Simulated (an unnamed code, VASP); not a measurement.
## TaRu: VASP beside the unnamed code

```
Ta Ru
1.0
     3.05300    0.00000    0.00000
     0.00000    3.05300    0.00000
     0.00000    0.00000    3.38900
Ta Ru
1 1
Direct
  0.50000 0.50000 0.50000
  0.00000 0.00000 0.00000
```

Alike in both runs: task electric field gradients; functional LDA; k mesh 11 × 11 × 10; occupations fermi-dirac, width 0.05 eV; no spin polarisation.

```csv
,VASP,unnamed code
version,VASP 6.6.1,unnamed code
potentials or method,"VASP PAW LDA potentials, release 64 (Ta_pv, Ru_pv)","PAW with the unnamed code's default frozen-core files, scalar-relativistic"
plane-wave cutoff (eV),520,420
valence electrons in the cell,25,29
```

|  | VASP | unnamed code | unnamed code less VASP |
| --- | --- | --- | --- |
| pressure (GPa) | -9.6 | -10.4 | -0.89 |
| traceless stress, the component that is largest in VASP (GPa) | 0.74 | 0.82 | +0.086 |
| size of Vzz on the site where it differs most (V/Å²) | 25.9 | 18.1 | -7.88 |

LDA's correlation is that of Perdew and Zunger in VASP and of Perdew and Wang (1992) in the unnamed code. VASP's potentials hold 25 valence electrons a cell and the unnamed code's 29, so a difference there can come from the potentials and not from the codes.

Neither program's run includes spin-orbit coupling.

How long it took:

|  | VASP | unnamed code |
| --- | --- | --- |
| wall time | not given | 23 s |
| run on | 1 core | 1 thread |
| processor | AMD EPYC 7R13 | Arm Neoverse V2 |
| launch command | `mpirun -np 1 vasp_std > vasp.out` | `dft run input.yaml --threads 1 --pin off --max-ram 3072MiB --backend cpu --events-out ev --progress --plain --runs-dir out` |

Each time is that of a single run on a shared host, so it is rough. A time includes anything else that the run computed. The unnamed code was a development build.
